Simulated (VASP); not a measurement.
# InO in VASP: further runs, part 2 of 2

VASP 6.6.1. Earlier steps stand in the parts before.

## 4. Single point, LDA

This run uses another cell than the first one.

INCAR reads:

```
SYSTEM = InO
PREC = Accurate ; ENCUT = 600
EDIFF = 1E-6 ; ISMEAR = -1
SIGMA = 0.05 ; LREAL = .False.
LASPH = .True. ; NELM = 120
ALGO = Normal ; ISIF = 2
LWAVE = .False. ; LCHARG = .False.
NBANDS = 27 ; GGA_COMPAT = .False.
```

KPOINTS reads:

```
regular mesh
0
Gamma
  9 9 2
  0 0 0
```

POSCAR reads:

```
InO
1.0
    3.4536138013      0.0000000000      0.0000000000
   -1.7268069007      2.9909172868      0.0000000000
    0.0000000000      0.0000000000     15.8771000000
In O
2 2
Direct
    0.6666666667      0.3333333333      0.4099790000
    0.6666666667      0.3333333333      0.5900210000
    0.0000000000      0.0000000000      0.3601330000
    0.0000000000      0.0000000000      0.6398670000
```

Potentials or basis: VASP PAW LDA potentials, release 64 (In_d, O).

The run is started by

```sh
$ cat potpaw_LDA.64/In_d/POTCAR potpaw_LDA.64/O/POTCAR > POTCAR
$ mpirun -np 1 vasp_std > vasp.out
```

OUTCAR:

```text
SYSTEM = InO
   PREC = Accurate
   ENCUT = 600
   EDIFF = 1E-6
   ISMEAR = -1
   LREAL = .False.
   LASPH = .True.
   NELM = 120
   ISIF = 2

 ion  position               nearest neighbor table
   1  0.667  0.333  0.410-   3 2.15   3 2.15   3 2.15   2 2.86
   2  0.667  0.333  0.590-   4 2.15   4 2.15   4 2.15   1 2.86
   3  0.000  0.000  0.360-   1 2.15   1 2.15   1 2.15
   4  0.000  0.000  0.640-   2 2.15   2 2.15   2 2.15

  LATTYP: Found a hexagonal cell.
 ALAT       =     3.4536138013
 C/A-ratio  =     4.5972424577

  Lattice vectors:

 A1 = (   3.4536138013,   0.0000000000,   0.0000000000)
 A2 = (  -1.7268069007,   2.9909172868,   0.0000000000)
 A3 = (   0.0000000000,   0.0000000000,  15.8771000000)

Analysis of symmetry for initial positions (statically):
=====================================================================
 Subroutine PRICEL returns:
 Original cell was already a primitive cell.

 Routine SETGRP: Setting up the symmetry group for a
 hexagonal supercell.

 Subroutine GETGRP returns: Found 12 space group operations
 (whereof 12 operations were pure point group operations)
 out of a pool of 24 trial point group operations.

The static configuration has the point symmetry D_3h.

Analysis of symmetry for dynamics (positions and initial velocities):
=====================================================================
 Subroutine PRICEL returns:
 Original cell was already a primitive cell.

 Routine SETGRP: Setting up the symmetry group for a
 hexagonal supercell.

 Subroutine GETGRP returns: Found 12 space group operations
 (whereof 12 operations were pure point group operations)
 out of a pool of 24 trial point group operations.

The dynamic configuration has the point symmetry D_3h.

 Subroutine INISYM returns: Found 12 space group operations
 (whereof 12 operations are pure point group operations),
 and found     1 'primitive' translations

----------------------------------------------------------------------------------------

                                     Primitive cell

  volume of cell :     164.0021

  direct lattice vectors                    reciprocal lattice vectors
     3.453613801  0.000000000  0.000000000     0.289551773  0.167172794  0.000000000
    -1.726806901  2.990917287  0.000000000     0.000000000  0.334345588  0.000000000
     0.000000000  0.000000000 15.877100000     0.000000000  0.000000000  0.062983794

  length of vectors
     3.453613801  3.453613801 15.877100000     0.334345588  0.334345588  0.062983794

  position of ions in fractional coordinates (direct lattice)
     0.666666667  0.333333333  0.409979000
     0.666666667  0.333333333  0.590021000
     0.000000000  0.000000000  0.360133000
     0.000000000  0.000000000  0.639867000

  ion indices of the primitive-cell ions
   primitive index   ion index
                 1           1
                 2           2
                 3           3
                 4           4

----------------------------------------------------------------------------------------

 KPOINTS: regular mesh

Automatic generation of k-mesh.
 Grid dimensions read from file:
 generate k-points for:    9    9    2

 Generating k-lattice:

  Cartesian coordinates                     Fractional coordinates (reciprocal lattice)
     0.032172419  0.018574755  0.000000000     0.111111111  0.000000000  0.000000000
     0.000000000  0.037149510  0.000000000     0.000000000  0.111111111  0.000000000
     0.000000000  0.000000000  0.031491897     0.000000000  0.000000000  0.500000000

  Length of vectors
     0.037149510  0.037149510  0.031491897

  Shift w.r.t. Gamma in fractional coordinates (k-lattice)
     0.000000000  0.000000000  0.000000000

 Subroutine IBZKPT returns following result:
 ===========================================

 Found     24 irreducible k-points:

 Following reciprocal coordinates:
            Coordinates               Weight
  0.000000  0.000000  0.000000      1.000000
  0.111111  0.000000  0.000000      6.000000
  0.222222  0.000000  0.000000      6.000000
  0.333333  0.000000  0.000000      6.000000
  0.444444  0.000000  0.000000      6.000000
  0.111111  0.111111  0.000000      6.000000
[... 16 lines left out ...]
  0.333333  0.222222  0.500000     12.000000
  0.333333  0.333333  0.500000      2.000000
   k-points           NKPTS =     24   k-points in BZ     NKDIM =     24   number of bands    NBANDS=     27
   number of dos      NEDOS =    301   number of ions     NIONS =      4
   total plane-waves  NPLWV = 100352
   dimension x,y,z NGX =    28 NGY =   28 NGZ =  128
   dimension x,y,z NGXF=    56 NGYF=   56 NGZF=  256
   ions per type =               2   2
   NGX,Y,Z   is equivalent  to a cutoff of  13.48, 13.48, 13.40 a.u.
   NGXF,Y,Z  is equivalent  to a cutoff of  26.96, 26.96, 26.81 a.u.
 SYSTEM =  InO
   PREC   = accura    normal or accurate (medium, high low for compatibility)
   ISTART =      0    job   : 0-new  1-cont  2-samecut
   ICHARG =      2    charge: 1-file 2-atom 10-const
   ISPIN  =      1    spin polarized calculation?
   LNONCOLLINEAR =      F non collinear calculations
   LSORBIT =      F    spin-orbit coupling
   LASPH  =      T    aspherical Exc in radial PAW
   ENCUT  =  600.0 eV  44.10 Ry    6.64 a.u.   6.90  6.90 31.71*2*pi/ulx,y,z
   NELM   =    120;   NELMIN=  2; NELMDL= -5     # of ELM steps
   EDIFF  = 0.1E-05   stopping-criterion for ELM
   LREAL  =      F    real-space projection
   EDIFFG = 0.1E-04   stopping-criterion for IOM
   NSW    =      0    number of steps for IOM
   IBRION =     -1    ionic relax: 0-MD 1-quasi-New 2-CG
   NFREE  =      0    steps in history (QN), initial steepest desc. (CG)
   ISIF   =      2    stress and relaxation
   ISYM   =      2    0-nonsym 1-usesym 2-fastsym
   POTIM  = 0.5000    time-step for ionic-motion
   TEBEG  =    0.0;   TEEND  =   0.0 temperature during run
   PSTRESS=    0.0 pullay stress
   NELECT =      38.0000    total number of electrons
   NUPDOWN=      -1.0000    fix difference up-down
   EMIN   =  10.00;   EMAX   =-10.00  energy-range for DOS
   EFERMI =   0.00;   METHOD = LEGACY
   ISMEAR =    -1;   SIGMA  =   0.05  broadening in eV -4-tet -1-fermi 0-gaus
   EFERMI_NEDOS =   21; number of points for ismear=-14 and -15
   IALGO  =     38    algorithm
   IMIX   =      4    mixing-type and parameters
     AMIX     =   0.40;   BMIX     =  1.00
     AMIX_MAG =   1.60;   BMIX_MAG =  1.00
  volume/ion in A,a.u.               =      41.00       276.69
  Fermi-wavevector in a.u.,A,eV,Ry     =   1.005510  1.900138 13.756166  1.011050
  Thomas-Fermi vector in A             =   2.138194
   LORBIT       =      0    0 simple, 1 ext, 2 COOP (PROOUT), +10 PAW based schemes
   GGA     = CA    functional components
   LHFCALC =     F    Hartree Fock is set to
   AEXX    =    0.0000 exact exchange contribution
   IVDW    =     0    specifies the selected vdW correction
   LEPSILON=     F    determine dielectric tensor
   LRPA    =     F    only Hartree local field effects (RPA)
 non-spin polarized calculation
  energy-cutoff  :      600.00
  volume of cell :      164.00
 maximum number of plane-waves:      5502
 NGX is ok and might be reduce to    28
   NGX = 13   NGY = 13   NGZ = 63

 number of electron      38.0000000 magnetization

 Free energy of the ion-electron system (eV)
  ---------------------------------------------------
  ext. energy  EPLUGINS =         0.00000000
  ---------------------------------------------------
  free energy    TOTEN  =       -22.09775073 eV

  energy without entropy =      -22.09624194  energy(sigma->0) =      -22.09699634

 E-fermi :  -1.8145     XC(G=0):  -5.0608

 val. band max:       -2.0090285281   @ k =   0.3333   0.3333   0.5000
 cond. band min:      -1.7201300952   @ k =   0.0000   0.0000   0.5000
 fundamental gap:      0.2888984329
 Fermi energy:        -1.8145277777

 k-point     1 :       0.0000    0.0000    0.0000
  band No.  band energies     occupation
      1     -19.3785      2.00000
      2     -19.3568      2.00000
      3     -15.4578      2.00000
      4     -15.4578      2.00000
      5     -15.4136      2.00000
      6     -15.4136      2.00000
[... 19 lines left out ...]
     26       7.2298      0.00000
     27       7.2298      0.00000
[... 667 lines left out ...]
      5     -15.2686      2.00000
      6     -15.2121      2.00000
[... 19 lines left out ...]
     26       6.8935      0.00000
     27       7.7497      0.00000

------------------------ aborting loop because EDIFF is reached ----------------------------------------

  FORCE on cell =-STRESS in cart. coord.  units (eV):
  Direction    XX          YY          ZZ          XY          YZ          ZX
  --------------------------------------------------------------------------------------
  -------------------------------------------------------------------------------------
  Total       -3.5692799     -3.5692799     -1.9870744      0.0000000      0.0000000     -0.0000000
  in kB      -34.8691876    -34.8691876    -19.4122266      0.0000000      0.0000000     -0.0000000
  external PRESSURE =     -29.7168673 kB  Pullay stress =       0.0000000 kB

 VOLUME and BASIS-vectors are now :
 -----------------------------------------------------------------------------
  energy-cutoff  :      600.00
  volume of cell :      164.00
      direct lattice vectors                 reciprocal lattice vectors
     3.453613801  0.000000000  0.000000000     0.289551773  0.167172794  0.000000000
    -1.726806901  2.990917287  0.000000000     0.000000000  0.334345588  0.000000000
     0.000000000  0.000000000 15.877100000     0.000000000  0.000000000  0.062983794

 POSITION                                       TOTAL-FORCE (eV/Angst)
 -----------------------------------------------------------------------------------
      1.72681      0.99697      6.50928         0.000000     -0.000000     -0.177049
      1.72681      0.99697      9.36782         0.000000     -0.000000      0.177049
      0.00000      0.00000      5.71787        -0.000000      0.000000      0.543818
      0.00000      0.00000     10.15923        -0.000000      0.000000     -0.543818
 -----------------------------------------------------------------------------------
    total drift:                               -0.000000      0.000000      0.000000

  FREE ENERGIE OF THE ION-ELECTRON SYSTEM (eV)
  ---------------------------------------------------
  free  energy   TOTEN  =       -22.0977507296 eV

  energy  without entropy=      -22.0962419445  energy(sigma->0) =      -22.09699634
```

OSZICAR:

```text
N       E                     dE             d eps       ncg     rms          rms(c)
DAV:   1     0.422194075569E+03    0.42219E+03   -0.19182E+04  1296   0.158E+03
DAV:   2     0.447751203148E+02   -0.37742E+03   -0.36169E+03  1433   0.398E+02
DAV:   3    -0.226291624751E+02   -0.67404E+02   -0.66411E+02  1633   0.182E+02
[... 12 lines left out ...]
DAV:  16    -0.220976836801E+02   -0.11792E-03   -0.25206E-05  1488   0.388E-02    0.886E-03
DAV:  17    -0.220977150632E+02   -0.31383E-04   -0.43344E-06  1587   0.201E-02    0.402E-03
DAV:  18    -0.220977444480E+02   -0.29385E-04   -0.12356E-06  1105   0.629E-03    0.209E-03
DAV:  19    -0.220977470742E+02   -0.26261E-05   -0.10794E-07  1191   0.333E-03    0.143E-03
DAV:  20    -0.220977502571E+02   -0.31829E-05   -0.13214E-07   974   0.313E-03    0.492E-04
DAV:  21    -0.220977507296E+02   -0.47248E-06   -0.40776E-08  1044   0.231E-03
   1 F= -.22097751E+02 E0= -.22096996E+02  d E =-.150879E-02
```

stdout:

```text
POSCAR found type information on POSCAR InO
 POSCAR found :  2 types and       4 ions
 scaLAPACK will be used
 LDA part: xc-table for (Slater(with rela. corr.)+CA(PZ))
 , standard interpolation
 POSCAR, INCAR and KPOINTS ok, starting setup
 FFT: planning ... GRIDC
 FFT: planning ... GRID_SOFT
 FFT: planning ... GRID
 WAVECAR not read
 entering main loop
```

It took 2.6 min on 1 thread of Intel Xeon Platinum 8488C (Sapphire Rapids), shared host; peak memory 0.3 GiB.

Results:

```
Free energy            : -22.0978 eV
Largest force          : 0.544 eV/Å
Band gap on the k mesh : 0.29 eV (least direct gap 1.01 eV)
```

Forces on the atoms (eV/Å):
```
In   0.000  0.000 -0.177
In   0.000  0.000  0.177
O    0.000  0.000  0.544
O    0.000  0.000 -0.544
```

Levels at points of the mesh, in eV from the valence-band top:
```tsv
k point	band 15	band 16	band 17	band 18	band 19	band 20	band 21	band 22	band 23	band 24
(0.00, 0.00, 0.00)	-1.71	-1.71	-1.67	-1.67	-0.72	0.29	3.20	6.41	6.57	8.18
(0.00, 0.00, 0.50)	-1.71	-1.71	-1.67	-1.67	-0.72	0.29	3.20	6.24	7.01	7.48
```

Caveat: spin-orbit coupling is left out, which moves the levels of the heavy elements.

## 5. Single point, PBE (38.54 Å³/atom)

This run uses another cell than the first one.

INCAR reads:

```
SYSTEM = InO
  PREC = Accurate
  ENCUT = 520
  EDIFF = 1E-6
  ISMEAR = -1
  SIGMA = 0.05
  LREAL = .FALSE.
  LASPH = .TRUE.
  NELM = 100
  ALGO = Normal
  ISIF = 2
  LWAVE = .FALSE.
  LCHARG = .FALSE.
  GGA = PE
  NBANDS = 27
```

KPOINTS reads:

```
regular mesh
0
G
  9 9 2
  0 0 0
```

POSCAR reads:

```
InO
1.0
    3.3831121046      0.0000000000      0.0000000000
   -1.6915560524      2.9298610265      0.0000000000
    0.0000000000      0.0000000000     15.5529866067
In O
2 2
Direct
    0.6666666667      0.3333333333      0.4099790000
    0.6666666667      0.3333333333      0.5900210000
    0.0000000000      0.0000000000      0.3601330000
    0.0000000000      0.0000000000      0.6398670000
```

Potentials or basis: VASP PAW PBE potentials, release 64 (In_d, O).

The run is started by

```sh
$ cat potpaw_PBE.64/In_d/POTCAR potpaw_PBE.64/O/POTCAR > POTCAR
$ mpirun -np 1 vasp_std > vasp.out
```

Wall time 3.6 min (1 thread of Intel Xeon 8259CL, shared host); peak memory 0.33 GiB.

Results (log left out):

```yaml
Free_energy: -19.3431 eV
Largest_force: 0.539 eV/Å
Band_gap_on_the_k_mesh: 0.43 eV (least direct gap 1.29 eV)
```

Forces in eV/Å, atoms in the order of the input:
```
In   0.000  0.000  0.249
In   0.000  0.000 -0.249
O    0.000  0.000 -0.539
O    0.000  0.000  0.539
```

Levels at points of the mesh, in eV from the valence-band top:
```csv
k point,band 15,band 16,band 17,band 18,band 19,band 20,band 21,band 22,band 23,band 24
"(0.00, 0.00, 0.00)",-1.83,-1.83,-1.79,-1.79,-0.87,0.43,3.39,6.02,6.12,8.14
"(0.00, 0.00, 0.50)",-1.83,-1.83,-1.79,-1.79,-0.87,0.43,3.40,5.80,6.52,7.39
```

Caveat: spin-orbit coupling is left out, which moves the levels of the heavy elements.

## 6. Single point, PBE (atoms moved at random)

INCAR reads:

```
SYSTEM = InO
PREC     = Accurate       ! precision mode
ENCUT    = 520            ! plane-wave cutoff, eV
EDIFF    = 1E-7           ! SCF threshold, eV
ISMEAR   = -1             ! smearing method
SIGMA    = 0.05           ! smearing width, eV
LREAL    = .False.        ! projectors in reciprocal space
LASPH    = .True.         ! aspherical terms in the spheres
NELM     = 100            ! most SCF steps
ALGO     = Normal         ! electronic algorithm
ISIF     = 2              ! what is computed and relaxed
LWAVE    = .False.        ! write WAVECAR
LCHARG   = .False.        ! write CHGCAR
GGA      = PE             ! functional
NBANDS   = 27             ! bands
```

KPOINTS reads:

```
regular mesh
0
Gamma
  9 9 2
  0 0 0
```

POSCAR reads:

```
InO
1.0
    3.4536138013      0.0000000000      0.0000000000
   -1.7268069007      2.9909172868      0.0000000000
    0.0000000000      0.0000000000     15.8771000000
In O
2 2
Direct
    0.6746610000      0.3322310000      0.4102780000
    0.6616300000      0.3305870000      0.5910700000
   -0.0008220000      0.0011930000      0.3586780000
   -0.0126940000     -0.0042900000      0.6388850000
```

Potentials or basis: VASP PAW PBE potentials, release 64 (In_d, O).

The run is started by

```sh
$ cat potpaw_PBE.64/In_d/POTCAR potpaw_PBE.64/O/POTCAR > POTCAR
$ mpirun -np 1 vasp_std > vasp.out
```

Wall time 8 min (1 thread of Intel Xeon Platinum 8259CL at 2.50GHz (Skylake/Cascade Lake), shared host); peak memory 0.48 GiB.

It converged, with:

```yaml
Free_energy: -19.4099 eV
Largest_force: 0.333 eV/Å
Band_gap_on_the_k_mesh: 0.33 eV (least direct gap 1.09 eV)
```

Forces in eV/Å, atoms in the order of the input:
```
In  -0.278  0.066 -0.140
In  -0.210 -0.030 -0.256
O    0.264 -0.072  0.191
O    0.224  0.035  0.206
```

Levels at points of the mesh, in eV from the valence-band top:
```tsv
k point	band 15	band 16	band 17	band 18	band 19	band 20	band 21	band 22	band 23	band 24
(0.00, 0.00, 0.00)	-1.85	-1.80	-1.66	-1.58	-0.76	0.33	3.24	6.06	6.21	8.04
(0.00, 0.00, 0.50)	-1.85	-1.80	-1.66	-1.58	-0.76	0.33	3.24	5.88	6.60	7.30
```

Caveat: the cell differs from its parent crystal (atoms moved at random); spin-orbit coupling is left out, which moves the levels of the heavy elements.

## 7. Summary

```csv
level,potentials or basis,cell,cutoff (eV),gap on the mesh (eV),largest force (eV/Å)
LDA,"VASP PAW LDA potentials, release 64 (In_d, O)","a = 3.407, b = 3.407, c = 15.663 Å, angles 90.0, 90.0, 120.0°, 4 atoms, atomic positions A",600,0.33,0.22
LDA,"VASP PAW LDA potentials, release 64 (In_d, O)","a = 3.430, b = 3.430, c = 15.771 Å, angles 90.0, 90.0, 120.0°, 4 atoms, atomic positions A",600,0.31,0.39
LDA,"VASP PAW LDA potentials, release 64 (In_d, O)","a = 3.454, b = 3.454, c = 15.877 Å, angles 90.0, 90.0, 120.0°, 4 atoms, atomic positions A",600,0.29,0.54
PBE,"VASP PAW PBE potentials, release 64 (In_d, O)","a = 3.383, b = 3.383, c = 15.553 Å, angles 90.0, 90.0, 120.0°, 4 atoms, atomic positions A",520,0.43,0.54
PBE,"VASP PAW PBE potentials, release 64 (In_d, O)","a = 3.454, b = 3.454, c = 15.877 Å, angles 90.0, 90.0, 120.0°, 4 atoms, atomic positions B",520,0.33,0.33
```

Alike in all rows: task single point; no spin polarisation; k mesh 9 × 9 × 2; smearing fermi-dirac 0.05 eV.

Caveats: spin-orbit coupling is left out, which moves the levels of the heavy elements.

Total energies depend on the potentials used, so only differences within one code and one set of settings carry meaning.
